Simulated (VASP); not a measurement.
## SiO2: single point with PBE+D3(BJ)

SiO2:

```xyz
18
Lattice="0.0000 0.0000 5.3266 0.0000 8.6299 0.0000 -7.3085 -4.3149 -2.6633" Properties=species:S:1:pos:R:3 pbc="T T T"
Si   -4.9300   -0.0514   -1.2783
Si    0.0400    8.6451    3.9909
Si   -2.4133    4.2915    1.4296
Si   -4.8046   -0.0037    1.4165
Si    0.0201    0.1387    1.3946
Si   -2.4813    4.3048    4.0043
O    -3.4666    3.3839    2.6504
O    -5.6903   -0.7849    0.0057
O    -0.8388    7.6058    0.0205
O    -4.0085   -0.7975    2.6392
O    -6.4545    3.3677   -0.0345
O    -1.3610    3.4700    0.0570
O    -3.5171    5.1567   -0.1430
O    -5.7938    0.7578    2.5740
O    -0.8782    0.9414    2.5363
O    -3.9529    1.0499    0.0161
O    -6.3439   -3.5091    2.6005
O    -1.6300    5.1334    2.5230
```

This cell differs from its parent crystal: dynamics (nvt nose hoover) at 2600 K, volume x 1.1, from the last frame before.

| Property | Result |
| --- | --- |
| Program | VASP 6.6.1 |
| Task | single point |
| Functional | PBE |
| Dispersion | D3(BJ) |
| Potentials or basis | VASP PAW PBE potentials, release 64 (Si, O) |
| Cutoff | 520 eV |
| k mesh | 2 × 2 × 2, shifted |
| Occupations | fermi-dirac, width 0.2241 eV |
| Spin | no spin polarisation |
| Dipole correction | no |
| Further INCAR settings | LREAL = Auto; ALGO = Normal; EDIFF = 1e-06; NBANDS = 63; ISYM = -1 |

* Pressure: -20.1 GPa
* Largest force: 5.073 eV/Å
* Band gap on the k mesh: 3.18 eV
* Dispersion energy per atom: -0.089 eV

Forces on the atoms (eV/Å):
```
Si   1.462  2.609 -1.370
Si  -0.189 -2.289  0.696
Si  -2.119 -2.558 -3.834
Si  -0.486  2.025 -2.373
Si   0.607 -3.519 -2.534
Si  -1.039 -0.394  0.761
O    3.369  2.557  0.143
O    0.829  0.122  0.742
O    2.233  3.909 -0.547
O    0.018 -0.283  1.454
O   -2.184  3.507  0.446
O   -3.790  2.714 -0.280
O    3.467 -2.498  0.121
O    0.849 -0.856  1.433
O    1.566 -0.813  1.522
O   -2.557 -3.592  0.081
O   -2.119 -0.748  0.424
O    0.082  0.106  3.115
```

Stress tensor (GPa, compression positive):
```
-11.65  -0.12   0.42
 -0.12 -11.27   1.82
  0.42   1.82 -37.34
```

Levels at points of the mesh, in eV from the valence-band top:
| k point | band 46 | band 47 | band 48 | band 49 | band 50 | band 51 |
| --- | --- | --- | --- | --- | --- | --- |
| (0.25, 0.25, 0.25) | -0.35 | -0.22 | -0.03 | 3.49 | 3.63 | 3.97 |

Wall time 110 s on 1 thread of Intel(R) Xeon(R) Platinum 8559C (Emerald Rapids), with other jobs on the host, peak memory 0.39 GiB.

Caveat: the stress differs along the axes, from -37 to -11 GPa; the atoms stand as in a frame of molecular dynamics; a shifted mesh leaves out Γ, where band edges can lie; forces of over 1 eV/Å act on the atoms, so gaps and moduli don't describe the material at rest. A k mesh can miss the band edges.
